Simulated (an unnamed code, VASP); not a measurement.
**WSe2 in VASP and in the unnamed code**

File POSCAR:

```
WSe2
1.0
    3.2996674501      0.0000000000      0.0000000000
   -1.6498337251      2.8575958358      0.0000000000
    0.0000000000      0.0000000000     13.1487008971
W Se
2 4
Direct
    0.3333333333      0.6666666667      0.2500000000
    0.6666666667      0.3333333333      0.7500000000
    0.6666666667      0.3333333333      0.3766602602
    0.6666666667      0.3333333333      0.1233397398
    0.3333333333      0.6666666667      0.8766602602
    0.3333333333      0.6666666667      0.6233397398
```

INCAR.step1

```
  PREC = Accurate
  ENCUT = 520
  EDIFF = 1E-5
  ISMEAR = 0
  SIGMA = 0.01
  LREAL = F
  LASPH = T
  NELM = 100
  ALGO = Normal
  ISIF = 2
  LWAVE = T
  LCHARG = F
  GGA = PE
  NBANDS = 35
  KPAR = 4
```

Contents of INCAR.step2:

```
  PREC = Accurate
  ENCUT = 520
  EDIFF = 1E-6
  ISMEAR = 0
  SIGMA = 0.01
  LREAL = F
  LASPH = T
  NELM = 100
  ALGO = Normal
  ISIF = 2
  LWAVE = F
  LCHARG = F
  METAGGA = R2SCAN
  LHFCALC = T
  AEXX = 0.1
  LMIXTAU = T
  PRECFOCK = Fast
  ISTART = 1
  NBANDS = 35
  KPAR = 4
```

File KPOINTS:

```
regular mesh
0
Gamma
  6 6 2
```

Input for the unnamed code:

```yaml
crystal:
  lattice:
    - [3.2996674501, 0.0, 0.0]
    - [-1.6498337251, 2.8575958358, 0.0]
    - [0.0, 0.0, 13.1487008971]
  atoms:
    - { symbol: W, position: [0.3333333333, 0.6666666667, 0.25] }
    - { symbol: W, position: [0.6666666667, 0.3333333333, 0.75] }
    - { symbol: Se, position: [0.6666666667, 0.3333333333, 0.3766602602] }
    - { symbol: Se, position: [0.6666666667, 0.3333333333, 0.1233397398] }
    - { symbol: Se, position: [0.3333333333, 0.6666666667, 0.8766602602] }
    - { symbol: Se, position: [0.3333333333, 0.6666666667, 0.6233397398] }
kpoints:
  mp_grid: { grid: [6, 6, 2] }
  band_path:
    path:
      - [0.0, 0.0, 0.0]
      - [0.5, 0.0, 0.0]
      - [0.3333333333, 0.3333333333, 0.0]
      - [0.0, 0.0, 0.5]
      - [0.5, 0.0, 0.5]
      - [0.3333333333, 0.3333333333, 0.5]
      - [0.179687, 0.179688, 0.0]
    npoints: 1
hamiltonian:
  xc: r2scanh
scf:
  occupations: { method: fixed }
  n_extra_bands: 5
output:
  forces: true
  stress: true
  eigenvalues: true
```

Alike in both runs: task single point; functional r2SCANh; k mesh 6 × 6 × 2; no spin polarisation.

|  | VASP | unnamed code |
| --- | --- | --- |
| version | VASP 6.6.1 | unnamed code |
| potentials or method | VASP PAW PBE potentials, release 64 (W_sv, Se) | plane waves, PAW |
| plane-wave cutoff (eV) | 520 | 500 |
| occupations | gaussian, width 0.01 eV | fixed |
| valence electrons in the cell | 52 | 92 |

```csv
,VASP,unnamed code,unnamed code less VASP
gap on the k mesh at the Fermi level (eV),1.61,1.60,-0.006
pressure (GPa),0.1,0.0,-0.11
"traceless stress, the component that is largest in VASP (GPa)",-0.07,-0.06,+0.005
rms of the force components (eV/Å),0.080,0.089,+0.0089
```

VASP's potentials were made for PBE, not for r2SCANh. Atom by atom the forces differ by 0.009 eV/Å (rms over components). VASP's potentials hold 52 valence electrons a cell and the unnamed code's 92, so a difference there can come from the potentials and not from the codes. The unnamed code's warnings: stress exchange threshold loose, stress scf threshold loose.

Neither program's run includes spin-orbit coupling.

How long it took:

- unnamed code: 118 s of wall time on 4 threads of an Arm Neoverse V2, started by `dft run input.yaml --threads 4 --pin off --max-ram 7372MiB --backend cpu --events-out ev --progress --plain --runs-dir out`.

Each time is that of a single run on a shared host, so it is rough. A run may also have computed things that aren't shown. The unnamed code was a development build. These times show the scale of the cost.
